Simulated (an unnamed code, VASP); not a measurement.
# One calculation of SnS, two programs

File POSCAR:

```
SnS
1.0
   11.2184901763      0.0000000000      0.0000000000
    0.0000000000      3.9617506888      0.0000000000
    0.0000000000      0.0000000000      4.4334766810
Sn S
4 4
Direct
    0.1191823310      0.2500000000      0.1258110812
    0.3808176690      0.7500000000      0.6258110812
    0.6191823310      0.2500000000      0.3741889188
    0.8808176690      0.7500000000      0.8741889188
    0.8494992915      0.2500000000      0.4871020043
    0.6505007085      0.7500000000      0.9871020043
    0.3494992915      0.2500000000      0.0128979957
    0.1505007085      0.7500000000      0.5128979957
```

The input INCAR.step1:

```
  PREC = Accurate
  ENCUT = 550
  ISMEAR = 0
  SIGMA = 0.01
  LREAL = False
  LASPH = True
  NELM = 120
  NBANDS = 50
  GGA = PE
  ALGO = Normal
  EDIFF = 1E-5
  LWAVE = True
  LCHARG = False
  GGA_COMPAT = False
```

The input INCAR.step2:

```
  PREC = Accurate
  ENCUT = 550
  EDIFF = 1E-6
  ISMEAR = 0
  SIGMA = 0.01
  LREAL = False
  LASPH = True
  NELM = 120
  ALGO = Normal
  ISIF = 2
  LWAVE = False
  LCHARG = False
  METAGGA = R2SCAN
  LMIXTAU = True
  NBANDS = 50
  ISTART = 1
  GGA_COMPAT = False
```

File KPOINTS:

```
Automatic mesh
0
Gamma
  2 4 4
```

Input for the unnamed code:

```yaml
crystal:
  lattice:
    - [11.2184901763, 0.0, 0.0]
    - [0.0, 3.9617506888, 0.0]
    - [0.0, 0.0, 4.433476681]
  atoms:
    - { symbol: Sn, position: [0.119182331, 0.25, 0.1258110812] }
    - { symbol: Sn, position: [0.380817669, 0.75, 0.6258110812] }
    - { symbol: Sn, position: [0.619182331, 0.25, 0.3741889188] }
    - { symbol: Sn, position: [0.880817669, 0.75, 0.8741889188] }
    - { symbol: S, position: [0.8494992915, 0.25, 0.4871020043] }
    - { symbol: S, position: [0.6505007085, 0.75, 0.9871020043] }
    - { symbol: S, position: [0.3494992915, 0.25, 0.0128979957] }
    - { symbol: S, position: [0.1505007085, 0.75, 0.5128979957] }
kpoints:
  mp_grid: { grid: [2, 4, 4] }
hamiltonian:
  xc: r2scan
scf:
  occupations: { method: fixed }
output:
  optics:
    e_range: [0, 30]
    de: 0.05
    sigma: 0.03
    scissors: 1.0
    scheme: gaussian
    bands: auto
    kdotp_interpolation: "off"
  write_density: true
  write_potential: true
  elf: true
  volumetric_format: npy
```

Alike in both runs: task single point; functional r2SCAN; k mesh 2 × 4 × 4; no spin polarisation.

|  | VASP | unnamed code |
| --- | --- | --- |
| version | VASP 6.6.1 | unnamed code |
| potentials or method | VASP PAW PBE potentials, release 64 (Sn_d, S) | plane waves, PAW |
| plane-wave cutoff (eV) | 550 | 500 |
| occupations | gaussian, width 0.01 eV | fixed |
| valence electrons in the cell | 80 | 80 |

The unnamed code gave:

| Item | Value |
| --- | --- |
| gap on the k mesh at the Fermi level (eV) | 1.27 |

Task: What did VASP give for the same quantities?

Result: gap on the k mesh at the Fermi level (eV): 1.26.

VASP's potentials were made for PBE, not for r2SCAN. The unnamed code's warnings: optics band completion.

How long it took:

- unnamed code: 54 s of wall time on 4 threads of an Arm Neoverse V1, started by `dft run input.yaml --threads 4 --pin off --max-ram 5529MiB --backend cpu --events-out ev --progress --plain --runs-dir out`.

Each time is that of a single run on a shared host, so it is rough. A run may also have computed things that aren't shown. The unnamed code was a development build.
